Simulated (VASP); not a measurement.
Si2Ni: single point with PBE

Si2Ni:

```xyz
3
Lattice="0.0000 2.7030 2.7030 2.7030 0.0000 2.7030 2.7030 2.7030 0.0000" Properties=species:S:1:pos:R:3 pbc="T T T"
Si    1.3515    1.3515    1.3515
Si    4.0545    4.0545    4.0545
Ni    0.0000    0.0000    0.0000
```

```
Program             : VASP 6.6.1
Task                : single point
Functional          : PBE
Potentials or basis : VASP PAW PBE potentials, release 64 (Si, Ni)
Cutoff              : 600 eV
k mesh              : 7 × 7 × 7
Occupations         : methfessel-paxton, width 0.05 eV
Spin                : collinear spin, ferromagnetic start
Starting moments    : [0.0, 0.0, 1.5] μB
```

```yaml
Pressure: 2.9 GPa
Band_gap_on_the_k_mesh: zero (filled and empty bands overlap)
Net_moment: 0.00 μB per cell
Valence_electrons_inside_the_program's_atomic_spheres: Si 1.58; Ni 9.81
```

Levels at points of the mesh, in eV from the Fermi level:
Spin up:
```csv
k point,band 6,band 7,band 8,band 9,band 10,band 11,band 12,band 13
"(0.00, 0.00, 0.00)",-3.46,-0.24,1.75,1.75,1.75,2.34,2.34,2.34
```
Spin down:
| k point | band 7 | band 8 | band 9 | band 10 | band 11 | band 12 |
| --- | --- | --- | --- | --- | --- | --- |
| (0.00, 0.00, 0.00) | -0.24 | 1.75 | 1.75 | 1.75 | 2.34 | 2.34 |

Wall time 31 s on 1 thread of Intel Xeon 8481C (shared host), peak memory 0.21 GiB.

Caveat: the moments typed at the start vanished in this run.
